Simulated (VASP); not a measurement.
Runs of VASP 6.6.1 on P. The structure is that of space group Pm-3m (No. 221), or close to it. The cells are those of the table. This isn't the form of P at room conditions, which is orthorhombic.

```tsv
cell	k mesh	gap on the mesh (eV)	pressure (GPa)
a = 1.911 Å, 1 atom	20 × 20 × 20	none	(a)
a = 2.123 Å, 1 atom	20 × 20 × 20	none	118.0
a = 2.037 Å, 1 atom	20 × 20 × 20	none	197.1
a = 2.434 Å, 1 atom	20 × 20 × 20	none	(b)
a = 1.964 Å, 1 atom	20 × 20 × 20	none	295.8
a = 2.251 Å, 1 atom	20 × 20 × 20	none	46.9
a = 2.039 Å, 1 atom	8 × 8 × 8	none	197.4
a = 2.559 Å, 1 atom	8 × 8 × 8	none	(c)
```

Alike in all rows: task single point; level r2SCAN+rVV10; potentials or basis VASP PAW PBE potentials, release 64 (P); no spin polarisation; cutoff (eV) 550; smearing gaussian 0.1 eV.

Problem. Estimate the missing entries.

Solution. (a) 394.6; (b) -0.4; (c) -14.0.

Caveats: some runs use coarse meshes; the PAW data sets were made with another functional, which shifts forces and pressure a little; an odd number of electrons without spin polarisation forces a metal; a magnetic or distorted state may lie lower; the cell stands under pressure (at least some runs); the cell stands under tension (at least some runs).

A gap of «none» marks levels without a gap at the run's occupations.

Cost: 8 timed runs behind this needed 14 s to 2.5 min of wall time each (median 44 s), on one MPI rank of Intel Xeon 8259CL. Launch command: `mpirun -np 1 vasp_std > vasp.out`. The hosts were shared with other jobs.
